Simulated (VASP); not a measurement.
Set up this calculation in VASP 6.6.1, as the native input.

| Item | Value |
| --- | --- |
| Task | single point |
| Functional | PBE |
| Potentials or basis | VASP PAW PBE potentials, release 64 (Be, Li_sv) |
| Cutoff | 520 eV |
| k mesh | 4 × 4 × 3 |
| Occupations | gaussian, width 0.1 eV |
| Spin | no spin polarisation |
| Dipole correction | no |
| Further INCAR settings | LREAL = Auto; ALGO = Normal; EDIFF = 1e-07; NBANDS = 32 |

The structure of LiBe16 (a cell with a defect) lies in POSCAR:

```
LiBe16
1.0
   -2.2900000000     -3.9663960000      0.0000000000
    3.4350000000     -1.9831980000      0.0000000000
    0.0000000000      0.0000000000      7.1768600000
Be Li
16 1
Direct
    0.7501645820      0.5002587752      0.0177030066
    0.5020983952      0.3467913610      0.2613049439
    0.7420267911      0.4210239743      0.5354910086
    0.4931986330      0.3488188849      0.7764278528
    0.5033547477      0.0070702685      0.0013011261
    0.2563831458      0.8629485892      0.2507659338
    0.5591419473     -0.0093542768      0.4759984171
    0.2503730079      0.8287526021      0.7739256444
    0.2491375635      0.5098975314      0.0221970332
   -0.0011207619      0.3667346304      0.2768524118
    0.3246969598      0.5902180606      0.5133435792
   -0.0082443639      0.3745049219      0.7906297462
    0.0010013178      0.0066198014      0.0032221612
    0.7449178153      0.8478537983      0.2265369535
   -0.0409101032     -0.1928684531      0.4661789418
    0.7508845008      0.8649235828      0.7350325909
    0.1728617439      0.1680749326      0.5556638976
```

These files were run (other wordings do the same):

INCAR

```
PREC = Accurate
ENCUT = 520
EDIFF = 1E-7
ISMEAR = 0
SIGMA = 0.1
LREAL = Auto
LASPH = True
NELM = 60
ALGO = Normal
ISIF = 2
LWAVE = False
LCHARG = False
GGA = PE
NBANDS = 32
```

KPOINTS

```
Automatic mesh
0
Gamma
  4 4 3
```

Potentials or basis: VASP PAW PBE potentials, release 64 (Be, Li_sv).

The run is started by

```bash
$ cat potpaw_PBE.64/Be/POTCAR potpaw_PBE.64/Li_sv/POTCAR > POTCAR
$ mpirun -np 1 vasp_std > vasp.out
```

It gave:

```yaml
Largest_force: 0.372 eV/Å
Band_gap_on_the_k_mesh: zero (an odd number of electrons rules out a gap without spin polarisation)
```

Caveat: the k points lie up to 0.40 Å⁻¹ apart, too coarse for converged energies and pressures of a metal.

Wall time 110 s on 1 thread of Intel(R) Xeon(R) 6975P-C (Granite Rapids), with other jobs on the host, peak memory 0.25 GiB.
